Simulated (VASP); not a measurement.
# V2H (C2/m) in VASP: a series of runs

The runs below take V2H through single point, relaxation of cell and atoms, with PBEsol.

All numbers are computed with VASP 6.6.1; they aren't measurements. Logs are shortened: lines on timing, memory, paths and dates and some standing lists are left out, and cuts for length are marked.

**1. The cell of the first run**

The structure is monoclinic, space group C2/m (No. 12). The conventional cell has a = 4.440 Å, b = 2.963 Å, c = 4.140 Å, α = 90.00°, β = 96.75°, γ = 90.00°. V (site symmetry m) has 3 H at 1.72 to 2.05 Å within 2.3 Å. Within 2.3 Å of H (site symmetry 2/m) lie 6 V at 1.72 to 2.05 Å.

**2. Single point, PBEsol (uniaxial strain along c: -6.0 %)**

Contents of INCAR:

```
SYSTEM = V2H
PREC     = Accurate       ! precision mode
ENCUT    = 520            ! plane-wave cutoff, eV
EDIFF    = 1E-7           ! SCF threshold, eV
ISMEAR   = 0              ! smearing method
SIGMA    = 0.1            ! smearing width, eV
LREAL    = .FALSE.        ! projectors in reciprocal space
LASPH    = .TRUE.         ! aspherical terms in the spheres
NELM     = 100            ! most SCF steps
ALGO     = Normal         ! electronic algorithm
ISIF     = 2              ! what is computed and relaxed
LWAVE    = .FALSE.        ! write WAVECAR
LCHARG   = .FALSE.        ! write CHGCAR
GGA      = PS             ! functional
NBANDS   = 36             ! bands
```

Contents of KPOINTS:

```
Automatic mesh
0
G
  8 12 8
  0 0 0
```

Contents of POSCAR:

```
V2H
1.0
    4.4394853195      0.0000000000      0.0413154256
    0.0000000000      2.9632013825      0.0000000000
   -0.5249987784      0.0000000000      4.1062806960
V H
4 2
Direct
    0.7682945255      0.0000000000      0.7315861057
    0.2317054745      0.0000000000      0.2684138943
    0.2682945255      0.5000000000      0.7315861057
    0.7317054745      0.5000000000      0.2684138943
    0.5000000000      0.0000000000      0.0000000000
    0.0000000000      0.5000000000      0.0000000000
```

Potentials or basis: VASP PAW PBE potentials, release 64 (V_sv, H).

On the command line:

```sh
cat potpaw_PBE.64/V_sv/POTCAR potpaw_PBE.64/H/POTCAR > POTCAR
mpirun -np 1 vasp_std > vasp.out
```

OUTCAR:

```text
SYSTEM = V2H
   PREC = Accurate
   ENCUT = 520
   EDIFF = 1E-7
   ISMEAR = 0
   LREAL = .FALSE.
   LASPH = .TRUE.
   NELM = 100
   ISIF = 2
   GGA = PS

 ion  position               nearest neighbor table
   1  0.768  0.000  0.732-   5 1.72   4 2.41   4 2.41   3 2.67   3 2.67   3 2.67   3 2.67   4 2.69
                             4 2.69   2 2.85   2 2.88
   2  0.232  0.000  0.268-   5 1.72   3 2.41   3 2.41   4 2.67   4 2.67   4 2.67   4 2.67   3 2.69
                             3 2.69   1 2.85   1 2.88
   3  0.268  0.500  0.732-   6 1.72   2 2.41   2 2.41   1 2.67   1 2.67   1 2.67   1 2.67   2 2.69
                             2 2.69   4 2.85   4 2.88
   4  0.732  0.500  0.268-   6 1.72   1 2.41   1 2.41   2 2.67   2 2.67   2 2.67   2 2.67   1 2.69
                             1 2.69   3 2.85   3 2.88
   5  0.500  0.000  0.000-   1 1.72   2 1.72
   6  0.000  0.500  0.000-   3 1.72   4 1.72

  LATTYP: Found a simple monoclinic cell.
 ALAT       =     4.1397058919
 B/A-ratio  =     0.7157999771
 C/A-ratio  =     1.0724620732
 COS(beta)  =    -0.1175840042

  Lattice vectors:

 A1 = (  -0.5249987784,   0.0000000000,   4.1062806960)
 A2 = (   0.0000000000,  -2.9632013825,   0.0000000000)
 A3 = (   4.4394853195,   0.0000000000,   0.0413154256)

Analysis of symmetry for initial positions (statically):
=====================================================================
 Subroutine PRICEL returns following result:

  LATTYP: Found a base centered monoclinic cell.
 ALAT       =     4.4396775633
 B/A-ratio  =     0.6674361686
 C/A-ratio  =     0.9324339060
 COS(beta)  =    -0.1175840042

  Lattice vectors:

 A1 = (   2.2197426598,  -1.4816006912,   0.0206577128)
 A2 = (   2.2197426598,   1.4816006912,   0.0206577128)
 A3 = (  -0.5249987784,   0.0000000000,   4.1062806960)

   2 primitive cells build up your supercell.

 Routine SETGRP: Setting up the symmetry group for a
 simple monoclinic supercell.

 Subroutine GETGRP returns: Found  4 space group operations
 (whereof  4 operations were pure point group operations)
 out of a pool of  4 trial point group operations.

The static configuration has the point symmetry C_2h.

Analysis of symmetry for dynamics (positions and initial velocities):
=====================================================================
 Subroutine PRICEL returns following result:

  LATTYP: Found a base centered monoclinic cell.
 ALAT       =     4.4396775633
 B/A-ratio  =     0.6674361686
 C/A-ratio  =     0.9324339060
 COS(beta)  =    -0.1175840042

  Lattice vectors:

 A1 = (   2.2197426598,  -1.4816006912,   0.0206577128)
 A2 = (   2.2197426598,   1.4816006912,   0.0206577128)
 A3 = (  -0.5249987784,   0.0000000000,   4.1062806960)

   2 primitive cells build up your supercell.

 Routine SETGRP: Setting up the symmetry group for a
 simple monoclinic supercell.

 Subroutine GETGRP returns: Found  4 space group operations
 (whereof  4 operations were pure point group operations)
 out of a pool of  4 trial point group operations.

The dynamic configuration has the point symmetry C_2h.

 Subroutine INISYM returns: Found  4 space group operations
 (whereof  4 operations are pure point group operations),
 and found     2 'primitive' translations

----------------------------------------------------------------------------------------

                                     Primitive cell

  volume of cell :      27.0414

  direct lattice vectors                    reciprocal lattice vectors
     2.219742660 -1.481600691  0.020657713     0.224983641 -0.337472845  0.028764750
     2.219742660  1.481600691  0.020657713     0.224983641  0.337472845  0.028764750
    -0.524998778  0.000000000  4.106280696    -0.002263677  0.000000000  0.243239965

  length of vectors
     2.668862084  2.668862084  4.139705892     0.406611572  0.406611572  0.243250498

  position of ions in fractional coordinates (direct lattice)
     0.768294525  0.768294525  0.731586106
     0.231705475  0.231705475  0.268413894
     0.500000000  0.500000000  1.000000000

  ion indices of the primitive-cell ions
   primitive index   ion index
                 1           1
                 2           2
                 3           5

----------------------------------------------------------------------------------------

 KPOINTS: Automatic mesh

Automatic generation of k-mesh.
 Grid dimensions read from file:
 generate k-points for:    8   12    8

 Generating k-lattice:

  Cartesian coordinates                     Fractional coordinates (reciprocal lattice)
     0.028122955  0.000000000  0.003595594     0.125000000  0.000000000  0.000000000
     0.000000000  0.028122737  0.000000000     0.000000000  0.083333333  0.000000000
    -0.000282960  0.000000000  0.030404996    -0.000000000  0.000000000  0.125000000

  Length of vectors
     0.028351876  0.028122737  0.030406312

  Shift w.r.t. Gamma in fractional coordinates (k-lattice)
     0.000000000  0.000000000  0.000000000

 Subroutine IBZKPT returns following result:
 ===========================================

 Found    238 irreducible k-points:

 Following reciprocal coordinates:
            Coordinates               Weight
  0.000000  0.000000  0.000000      1.000000
  0.125000  0.000000  0.000000      2.000000
  0.250000  0.000000  0.000000      2.000000
  0.375000  0.000000  0.000000      2.000000
  0.500000  0.000000  0.000000      1.000000
  0.000000  0.083333  0.000000      2.000000
[... 16 lines left out ...]
  0.250000  0.333333  0.000000      4.000000
  0.375000  0.333333  0.000000      4.000000
 [... further k-points ...]
   k-points           NKPTS =    238   k-points in BZ     NKDIM =    238   number of bands    NBANDS=     36
   number of dos      NEDOS =    301   number of ions     NIONS =      6
   total plane-waves  NPLWV =  27648
   dimension x,y,z NGX =    36 NGY =   24 NGZ =   32
   dimension x,y,z NGXF=    72 NGYF=   48 NGZF=   64
   ions per type =               4   2
   NGX,Y,Z   is equivalent  to a cutoff of  13.48, 13.46, 12.85 a.u.
   NGXF,Y,Z  is equivalent  to a cutoff of  26.96, 26.93, 25.70 a.u.
 SYSTEM =  V2H
   PREC   = accura    normal or accurate (medium, high low for compatibility)
   ISTART =      0    job   : 0-new  1-cont  2-samecut
   ICHARG =      2    charge: 1-file 2-atom 10-const
   ISPIN  =      1    spin polarized calculation?
   LNONCOLLINEAR =      F non collinear calculations
   LSORBIT =      F    spin-orbit coupling
   LASPH  =      T    aspherical Exc in radial PAW
   ENCUT  =  520.0 eV  38.22 Ry    6.18 a.u.   8.25  5.51  7.70*2*pi/ulx,y,z
   NELM   =    100;   NELMIN=  2; NELMDL= -5     # of ELM steps
   EDIFF  = 0.1E-06   stopping-criterion for ELM
   LREAL  =      F    real-space projection
   EDIFFG = 0.1E-05   stopping-criterion for IOM
   NSW    =      0    number of steps for IOM
   IBRION =     -1    ionic relax: 0-MD 1-quasi-New 2-CG
   NFREE  =      0    steps in history (QN), initial steepest desc. (CG)
   ISIF   =      2    stress and relaxation
   ISYM   =      2    0-nonsym 1-usesym 2-fastsym
   POTIM  = 0.5000    time-step for ionic-motion
   TEBEG  =    0.0;   TEEND  =   0.0 temperature during run
   PSTRESS=    0.0 pullay stress
   NELECT =      54.0000    total number of electrons
   NUPDOWN=      -1.0000    fix difference up-down
   EMIN   =  10.00;   EMAX   =-10.00  energy-range for DOS
   EFERMI =   0.00;   METHOD = LEGACY
   ISMEAR =     0;   SIGMA  =   0.10  broadening in eV -4-tet -1-fermi 0-gaus
   EFERMI_NEDOS =   21; number of points for ismear=-14 and -15
   IALGO  =     38    algorithm
   IMIX   =      4    mixing-type and parameters
     AMIX     =   0.40;   BMIX     =  1.00
     AMIX_MAG =   1.60;   BMIX_MAG =  1.00
  volume/ion in A,a.u.               =       9.01        60.83
  Fermi-wavevector in a.u.,A,eV,Ry     =   1.636263  3.092089 36.427652  2.677357
  Thomas-Fermi vector in A             =   2.727599
   LORBIT       =      0    0 simple, 1 ext, 2 COOP (PROOUT), +10 PAW based schemes
   GGA     = PS    functional components
   LHFCALC =     F    Hartree Fock is set to
   AEXX    =    0.0000 exact exchange contribution
   IVDW    =     0    specifies the selected vdW correction
   LEPSILON=     F    determine dielectric tensor
   LRPA    =     F    only Hartree local field effects (RPA)
 non-spin polarized calculation
 Gauss-broadening in eV      SIGMA  =   0.10
  energy-cutoff  :      520.00
  volume of cell :       54.08
 maximum number of plane-waves:      1481
 NGX is ok and might be reduce to    36
   NGX = 17   NGY = 11   NGZ = 15

 number of electron      54.0000005 magnetization

 Free energy of the ion-electron system (eV)
  ---------------------------------------------------
  ext. energy  EPLUGINS =         0.00000000
  ---------------------------------------------------
  free energy    TOTEN  =       -46.08655712 eV

  energy without entropy =      -46.06758645  energy(sigma->0) =      -46.07707179

 E-fermi :  10.2998     XC(G=0): -13.3865

 val. band max:       10.2971115781   @ k =   0.3750   0.1667   0.5000
 cond. band min:      10.3004279886   @ k =  -0.1250   0.2500   0.2500
 fundamental gap:      0.0033164105
 Fermi energy:        10.2998120322

 k-point     1 :       0.0000    0.0000    0.0000
  band No.  band energies     occupation
      1     -53.3354      2.00000
      2     -53.1664      2.00000
      3     -53.0504      2.00000
      4     -52.9607      2.00000
      5     -27.7438      2.00000
      6     -27.6835      2.00000
[... 28 lines left out ...]
     35      13.4359      0.00000
     36      13.8954      0.00000

 k-point     2 :       0.1250    0.0000    0.0000
  band No.  band energies     occupation
      1     -53.3291      2.00000
      2     -53.1730      2.00000
      3     -53.0470      2.00000
      4     -52.9641      2.00000
      5     -27.7332      2.00000
      6     -27.6526      2.00000
[... 28 lines left out ...]
     35      13.2683      0.00000
     36      13.6796      0.00000
[... 817 lines left out ...]
     35      13.0739      0.00000
     36      13.0921      0.00000

 k-point    24 :       0.3750    0.3333    0.0000
  band No.  band energies     occupation
      1     -53.1965      2.00000
      2     -53.1562      2.00000
      3     -53.0575      2.00000
      4     -53.0482      2.00000
      5     -27.4786      2.00000
      6     -27.4774      2.00000
[... 28 lines left out ...]
     35      12.9206      0.00000
     36      13.1179      0.00000

 [... further k-points ...]

------------------------ aborting loop because EDIFF is reached ----------------------------------------

  FORCE on cell =-STRESS in cart. coord.  units (eV):
  Direction    XX          YY          ZZ          XY          YZ          ZX
  --------------------------------------------------------------------------------------
  -------------------------------------------------------------------------------------
  Total        2.0101072      0.3998532      5.7594004      0.0000000      0.0000000     -1.0779193
  in kB       59.5485169     11.8454693    170.6196286      0.0000000      0.0000000    -31.9328710
  external PRESSURE =      80.6712049 kB  Pullay stress =       0.0000000 kB

 VOLUME and BASIS-vectors are now :
 -----------------------------------------------------------------------------
  energy-cutoff  :      520.00
  volume of cell :       54.08
      direct lattice vectors                 reciprocal lattice vectors
     4.439485320  0.000000000  0.041315426     0.224983641  0.000000000  0.028764750
     0.000000000  2.963201382  0.000000000     0.000000000  0.337472845  0.000000000
    -0.524998778  0.000000000  4.106280696    -0.002263677  0.000000000  0.243239965

 POSITION                                       TOTAL-FORCE (eV/Angst)
 -----------------------------------------------------------------------------------
      3.02675      0.00000      3.03584         0.011914      0.000000     -0.001409
      0.88774      0.00000      1.11176        -0.011914     -0.000000      0.001409
      0.80701      1.48160      3.01518         0.011914      0.000000     -0.001409
      3.10748      1.48160      1.13241        -0.011914     -0.000000      0.001409
      2.21974      0.00000      0.02066        -0.000000     -0.000000     -0.000000
      0.00000      1.48160      0.00000        -0.000000     -0.000000     -0.000000
 -----------------------------------------------------------------------------------
    total drift:                               -0.000000      0.000000      0.000000

  FREE ENERGIE OF THE ION-ELECTRON SYSTEM (eV)
  ---------------------------------------------------
  free  energy   TOTEN  =       -46.0865571199 eV

  energy  without entropy=      -46.0675864547  energy(sigma->0) =      -46.07707179
```

It took 5.8 min on 1 thread of Intel Xeon 6975P-C (Granite Rapids), shared host; peak memory 0.43 GiB.

What came out:

```yaml
Free_energy: -46.0866 eV
Pressure: 8.1 GPa
Largest_force: 0.012 eV/Å
Band_gap_on_the_k_mesh: zero (band 27 reaches 11.70 eV, above the bottom of band 28 at 9.40 eV)
```

Forces on the atoms (eV/Å):
```
V    0.012  0.000 -0.001
V   -0.012  0.000  0.001
V    0.012  0.000 -0.001
V   -0.012  0.000  0.001
H    0.000  0.000  0.000
H    0.000  0.000  0.000
```

Caveat: the cell differs from its parent crystal (uniaxial strain along c: -6.0 %); the PAW data sets were made with another functional, which shifts forces and pressure a little.

**3. Single point, PBEsol**

Contents of INCAR:

```
ALGO = Normal ; EDIFF = 1E-6
ENCUT = 520 ; GGA = PS
ISIF = 2 ; ISMEAR = 0
LASPH = True ; LCHARG = False
LREAL = False ; LWAVE = False
NBANDS = 20 ; NELM = 100
PREC = Accurate ; SIGMA = 0.1
```

Contents of KPOINTS:

```
k-points
0
Gamma
  8 8 4
```

Contents of POSCAR:

```
V2H
1.0
    2.1880123882     -1.4607493472     -0.0358865890
    2.1880123882      1.4607493472     -0.0358865890
   -0.4908641662      0.0000000000      4.3712441207
V H
2 1
Direct
    0.7703934156      0.7703934156      0.7326066977
    0.2296065844      0.2296065844      0.2673933023
    0.5000000000      0.5000000000      0.0000000000
```

Potentials or basis: VASP PAW PBE potentials, release 64 (V_sv, H).

On the command line:

```sh
cat potpaw_PBE.64/V_sv/POTCAR potpaw_PBE.64/H/POTCAR > POTCAR
mpirun -np 1 vasp_std > vasp.out
```

Wall time 29 s (1 thread of Intel Xeon 6975P-C (Granite Rapids), shared host); peak memory 0.16 GiB.

The run converged. Its results:

* Free energy: -23.1321 eV
* Pressure: 0.2 GPa
* Largest force: 0.011 eV/Å

Forces in eV/Å, atoms in the order of the input:
```
V    0.002  0.000 -0.011
V   -0.002  0.000  0.011
H    0.000  0.000  0.000
```

Stress tensor (GPa, compression positive):
```
 0.32  0.00 -0.09
 0.00  0.13  0.00
-0.09  0.00  0.10
```

Levels at points of the mesh, in eV from the Fermi level:
```csv
k point,band 11,band 12,band 13,band 14,band 15,band 16
"(0.00, 0.00, 0.00)",-1.44,-1.09,-0.02,0.16,0.67,1.34
"(0.50, 0.00, 0.00)",-2.26,-1.29,-0.73,-0.71,1.37,2.10
"(0.50, 0.50, 0.00)",-3.02,-1.14,-0.82,0.84,2.53,3.27
"(0.00, 0.00, 0.50)",-1.49,-0.65,-0.25,0.11,1.26,1.28
"(0.50, 0.00, 0.50)",-1.98,-1.09,-0.70,1.23,1.49,2.51
"(0.50, 0.50, 0.50)",-2.15,-1.96,0.30,0.50,0.95,1.20
```

Caveat: the k points lie up to 0.36 Å⁻¹ apart; the PAW data sets were made with another functional, which shifts forces and pressure a little.

**4. Relaxation of cell and atoms, PBEsol**

Contents of INCAR:

```
PREC = Accurate
ENCUT = 600
EDIFF = 1E-7
ISMEAR = 0
SIGMA = 0.1
LREAL = False
LASPH = True
NELM = 100
ALGO = Normal
ISIF = 3
LWAVE = False
LCHARG = False
GGA = PS
IBRION = 2
NSW = 100
EDIFFG = -0.05
```

Contents of KPOINTS:

```
regular mesh
0
Gamma
  8 8 4
```

Contents of POSCAR:

```
V2H
1.0
    2.2300000000     -1.5000000000      0.0000000000
    2.2300000000      1.5000000000      0.0000000000
   -0.4274700000      0.0000000000      4.4394700000
V H
2 1
Direct
    0.7500000000      0.7500000000      0.7500000000
    0.2500000000      0.2500000000      0.2500000000
    0.5000000000      0.5000000000      0.0000000000
```

On the command line:

```sh
cat potpaw_PBE.64/V_sv/POTCAR potpaw_PBE.64/H/POTCAR > POTCAR
mpirun -np 1 vasp_std > vasp.out
```

It took 3 min on 1 thread of Intel Xeon 6975P-C (Granite Rapids), shared host; peak memory 0.19 GiB.

Results (log left out):

```yaml
Free_energy: -23.1340 eV
Relaxed_volume: 9.30 Å³/atom
Relaxed_cell: a = 2.639 Å, b = 2.639 Å, c = 4.381 Å, α = 96.13°, β = 96.13°, γ = 67.26°
Space_group_after_relaxing_to_0.05_Å: C2/m (No. 12)
Energy_gained_by_relaxing: 100.9 meV/atom
Ionic_steps: 7
Pressure_after_relaxing: 0.1 GPa
Largest_force_after_relaxing: 0.047 eV/Å
```

Forces in eV/Å, atoms in the order of the input:
```
V    0.007  0.000  0.046
V   -0.007  0.000 -0.046
H    0.000  0.000  0.000
```

Stress tensor (GPa, compression positive):
```
-0.28  0.00 -0.05
 0.00 -0.07  0.00
-0.05  0.00  0.57
```

The path:
| step | energy change (eV) | largest force (eV/Å) | pressure (GPa) | volume (Å³) |
| --- | --- | --- | --- | --- |
| 1 | 0.0000 | 1.8541 | -8.06 | 29.70 |
| 2 | -0.2761 | 0.4393 | 2.71 | 27.59 |
| 3 | -0.2761 | 0.4362 | 2.77 | 27.58 |
| 4 | -0.2986 | 0.1558 | -1.14 | 28.08 |
| 5 | -0.2994 | 0.1027 | -1.96 | 28.19 |
| 6 | -0.3026 | 0.0511 | 0.66 | 27.83 |
| 7 | -0.3028 | 0.0468 | 0.07 | 27.91 |

Final structure:
```
V H
1.0
     2.19731   -1.46182   -0.03551
     2.19731    1.46182   -0.03551
    -0.49197    0.00000    4.35281
V H
2 1
Direct
  0.76982 0.76982 0.73186
  0.23018 0.23018 0.26814
  0.50000 0.50000 0.00000
```

Levels at points of the mesh, in eV from the Fermi level:
```tsv
k point	band 10	band 11	band 12	band 13	band 14	band 15	band 16	band 17
(0.00, 0.00, 0.00)	-3.56	-1.40	-1.09	-0.03	0.16	0.67	1.30	1.59
(0.50, 0.00, 0.00)	-2.77	-2.26	-1.28	-0.72	-0.72	1.36	2.06	2.82
(0.50, 0.50, 0.00)	-3.53	-3.02	-1.16	-0.88	0.88	2.55	3.25	3.47
(0.00, 0.00, 0.50)	-4.85	-1.49	-0.64	-0.22	0.15	1.21	1.26	1.57
(0.50, 0.00, 0.50)	-3.55	-1.98	-1.09	-0.71	1.23	1.49	2.50	2.52
(0.50, 0.50, 0.50)	-2.69	-2.17	-1.96	0.27	0.47	0.98	1.22	3.35
```

Caveat: the PAW data sets were made with another functional, which shifts forces and pressure a little; the relaxation stopped at a loose force limit of 0.05 eV/Å, so its end isn't a converged minimum.

**5. The runs side by side**

| task | cell | k mesh | cutoff (eV) | gap on the mesh (eV) | pressure (GPa) | largest force (eV/Å) |
| --- | --- | --- | --- | --- | --- | --- |
| single point | a = 4.440, b = 2.963, c = 4.140 Å, angles 90.0, 96.8, 90.0°, 6 atoms | 8 × 12 × 8 | 520 | none | 8.1 | 0.01 |
| single point | a = 2.631, b = 2.631, c = 4.399 Å, angles 96.1, 96.1, 67.4°, 3 atoms | 8 × 8 × 4 | 520 | none | 0.2 | 0.01 |
| relaxation of cell and atoms | relaxed from a = 2.688, b = 2.688, c = 4.460 Å, angles 94.6, 94.6, 67.9°, 3 atoms | 8 × 8 × 4 | 600 | none | 0.1 | 0.05 |

Alike in all rows: level PBEsol; potentials or basis VASP PAW PBE potentials, release 64 (V_sv, H); no spin polarisation; smearing gaussian 0.1 eV.

Caveats: some runs use coarse meshes; the PAW data sets were made with another functional, which shifts forces and pressure a little; the relaxation stopped at a loose force limit of 0.05 eV/Å, so its end isn't a converged minimum (some runs).

Absolute energies hang on the potentials; compare differences alone.
